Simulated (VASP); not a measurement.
Wanted: the native input for a VASP 6.6.1 run.

```
Task                   : single point
Functional             : LDA
Potentials or basis    : VASP PAW LDA potentials, release 64 (Cs_sv, Li_sv, Cr_pv, Te, S)
Cutoff                 : 520 eV
k mesh                 : 4 × 4 × 4
Occupations            : fermi-dirac, width 0.05 eV
Spin                   : collinear spin, ferromagnetic start
Starting moments       : [0.0, 0.0, 3.0, 3.0, 0.0, 0.0, 0.0, 0.0, 0.0] μB
Dipole correction      : no
Further INCAR settings : ALGO = Normal; EDIFF = 1e-07; NBANDS = 47
```

The structure of CsLiCr2Te2S3 lies in POSCAR:

```
CsLiCr2Te2S3
1.0
    3.2324150844      1.8662342173      6.1994042980
   -3.2324150844      1.8662342173      6.1994042980
    0.0000000000     -3.7324729401      6.1994029417
Cs Li Cr Te S
1 1 2 2 3
Direct
    0.0000000000      0.0000000000      0.0000000000
    0.5000000000      0.5000000000      0.5000000000
    0.7947648729      0.7947648729      0.7947648729
    0.2052351271      0.2052351271      0.2052351271
    0.6662727234      0.6662727234      0.6662727234
    0.3337272766      0.3337272766      0.3337272766
    0.1302714982      0.8697285018      0.5000000000
    0.5000000000      0.1302714982      0.8697285018
    0.8697285018      0.5000000000      0.1302714982
```

The input as run:

INCAR

```
SYSTEM = CsLiCr2Te2S3
  PREC = Accurate
  ENCUT = 520
  EDIFF = 1E-7
  ISMEAR = -1
  SIGMA = 0.05
  LREAL = .FALSE.
  LASPH = .TRUE.
  NELM = 150
  ALGO = Normal
  ISIF = 2
  LWAVE = .FALSE.
  LCHARG = .FALSE.
  ISPIN = 2
  MAGMOM = 0 0 3 3 0 0 0 0 0
  LORBIT = 11
  LMAXMIX = 4
  NBANDS = 47
```

KPOINTS

```
regular mesh
0
G
  4 4 4
  0 0 0
```

Potentials or basis: VASP PAW LDA potentials, release 64 (Cs_sv, Li_sv, Cr_pv, Te, S).

Run with:

```console
$ cat potpaw_LDA.64/Cs_sv/POTCAR potpaw_LDA.64/Li_sv/POTCAR potpaw_LDA.64/Cr_pv/POTCAR potpaw_LDA.64/Te/POTCAR potpaw_LDA.64/S/POTCAR > POTCAR
$ mpirun -np 1 vasp_std > vasp.out
```

Results of the run:

| Quantity | Value |
| --- | --- |
| Largest force | 0.023 eV/Å |
| Band gap on the k mesh | zero (filled and empty bands overlap) |
| Net moment | 3.98 μB per cell |
| Site moments | Cs +0.00; Li +0.01; Cr +1.92; Te -0.07; S -0.04 μB |
| Valence electrons inside the program's atomic spheres | Cs 6.56; Li 2.08; Cr 10.99; Te 3.42; S 3.75 |

Caveat: spin-orbit coupling is left out, which moves the levels of the heavy elements; the run started ferromagnetic, and an antiferromagnetic order may lie lower in energy.

Wall time 8.7 min on 1 thread of Oxide Virtual Turin-like Processor (shared host), peak memory 0.45 GiB.
